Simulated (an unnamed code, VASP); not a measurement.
# Si2MoN4 in VASP and in the unnamed code

```
CELL_PARAMETERS angstrom
2.89399 0.00000 0.00000
-1.44699 2.50627 0.00000
0.00000 0.00000 37.80000
ATOMIC_POSITIONS crystal
N 0.33333 0.66667 0.18535
N 0.66667 0.33333 0.24489
N 0.66667 0.33333 0.31067
N 0.33333 0.66667 0.37021
Si 0.66667 0.33333 0.19886
Si 0.66667 0.33333 0.35670
Mo 0.00000 0.00000 0.27778
```

Alike in both runs: functional PBE; dispersion D3(BJ); k mesh 18 × 18 × 1; occupations gaussian, width 0.03 eV; no spin polarisation.

The unnamed code relaxed the structure, and its values are those at the end. VASP's run is a single point on that final structure, the one shown.

|  | VASP | unnamed code |
| --- | --- | --- |
| version | VASP 6.6.1 | unnamed code |
| potentials or method | VASP PAW PBE potentials, release 64 (N, Si, Mo_sv) | scalar-relativistic, plane waves, PAW |
| plane-wave cutoff (eV) | 520 | 420 |
| valence electrons in the cell | 42 | 42 |

```tsv
	VASP	unnamed code	unnamed code less VASP
gap on the k mesh at the Fermi level (eV)	1.78	1.78	-0.004
least direct gap on the mesh (eV)	2.10	2.10	-0.001
rms of the force components (eV/Å)	0.013	0.000	-0.0132
```

The unnamed code's warnings: slab cell height set, structure snapped to symmetry, xc potential rough in thin density.

Cost of the runs:

- unnamed code: 66 s of wall time on 4 threads of an AMD EPYC 7R43 (Zen 3), started by `dft run input.yaml --threads 4 --pin off --max-ram 10240MiB --backend cpu --events-out ev --progress --plain --runs-dir out`.

Each time is that of a single run on a host shared with other jobs, which can slow it. The unnamed code's time covers its whole relaxation, of 8 steps. The unnamed code was a development build.
